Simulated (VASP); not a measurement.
Set up this calculation in VASP 6.6.1, as the native input.

```yaml
Task: single point
Functional: r2SCAN
Potentials_or_basis: VASP PAW PBE potentials, release 64 (Te, Pt)
Cutoff: 520 eV
k_mesh: 3 × 3 × 2
Occupations: fermi-dirac, width 0.146 eV
Spin: no spin polarisation
Dipole_correction: no
Further_INCAR_settings: LREAL = Auto; ALGO = Normal; EDIFF = 1e-07; NBANDS = 78
```

TePt:

```xyz
16
Lattice="8.5108 0.0000 0.0000 -4.2554 7.3706 0.0000 0.0000 0.0000 5.6060" Properties=species:S:1:pos:R:3 pbc="T T T"
Te   -0.0262    2.5093    1.3323
Te    2.1162    1.3106    4.2656
Te   -2.1619    6.0306    1.4317
Te    0.0228    4.8619    4.1455
Te    4.2040    2.4799    1.4117
Te    6.4059    1.2603    4.1891
Te    2.1128    6.1539    1.3966
Te    4.2252    4.8140    4.2688
Pt    0.0303   -0.0013    0.0078
Pt   -0.0027    0.0617    2.7916
Pt   -2.1637    3.6930   -0.0519
Pt   -2.1642    3.7054    2.7803
Pt    4.2524   -0.0370    0.0186
Pt    4.2690   -0.0770    2.7924
Pt    2.1432    3.6595    0.0652
Pt    2.1973    3.7015    2.8138
```

The input as run:

POSCAR

```
TePt
1.0
    8.5108050000      0.0000000000      0.0000000000
   -4.2554020000      7.3705730000      0.0000000000
    0.0000000000      0.0000000000      5.6059720000
Te Pt
8 8
Direct
    0.1671517025      0.3404495146      0.2376615509
    0.3375621377      0.1778192822      0.7609110427
    0.1550771817      0.8181950033      0.2553863986
    0.3324947789      0.6596369102      0.7394710498
    0.6621833025      0.3364528104      0.2518253748
    0.8381704923      0.1709936256      0.7472561404
    0.6657077387      0.8349259956      0.2491193320
    0.8230120666      0.6531329382      0.7614647380
    0.0034796765     -0.0001704074      0.0013838813
    0.0038686959      0.0083758753      0.4979716274
   -0.0037056909      0.5010477476     -0.0092553084
   -0.0029239788      0.5027333696      0.4959512820
    0.4971346947     -0.0050139928      0.0033130740
    0.4963797030     -0.0104411150      0.4981114783
    0.5000704864      0.4965035961      0.0116290270
    0.5092777232      0.5021954195      0.5019215223
```

INCAR.step1

```
ALGO = Normal
EDIFF = 1E-4
ENCUT = 520
GGA = PE
ISMEAR = -1
LASPH = True
LCHARG = False
LREAL = Auto
LWAVE = True
NBANDS = 78
NELM = 60
PREC = Accurate
SIGMA = 0.146
```

INCAR.step2

```
ALGO = Normal
EDIFF = 1E-7
ENCUT = 520
ISIF = 2
ISMEAR = -1
ISTART = 1
LASPH = True
LCHARG = False
LMIXTAU = True
LREAL = Auto
LWAVE = False
METAGGA = R2SCAN
NBANDS = 78
NELM = 60
PREC = Accurate
SIGMA = 0.146
```

KPOINTS

```
k-points
0
Gamma
  3 3 2
```

Potentials or basis: VASP PAW PBE potentials, release 64 (Te, Pt).

Launch:

```bash
$ cat potpaw_PBE.64/Te/POTCAR potpaw_PBE.64/Pt/POTCAR > POTCAR
$ cp INCAR.step1 INCAR
$ mpirun -np 1 vasp_std > vasp.out
$ cp INCAR.step2 INCAR
$ mpirun -np 1 vasp_std > vasp.out
```

It gave:

| Quantity | Value |
| --- | --- |
| Pressure | 0.0 GPa |
| Largest force | 0.910 eV/Å |
| Band gap on the k mesh | zero (bands 64 and 65 overlap by 0.61 eV) |

Caveat: the k points lie up to 0.56 Å⁻¹ apart, too coarse for converged energies and pressures of a metal; the atoms stand as in a frame of molecular dynamics; the PAW data sets were made with another functional, which shifts forces and pressure a little; spin-orbit coupling is left out, which moves the levels of the heavy elements.

Wall time 18 min on 1 thread of Intel(R) Xeon(R) Platinum 8488C (Sapphire Rapids), on a shared host, peak memory 0.55 GiB.
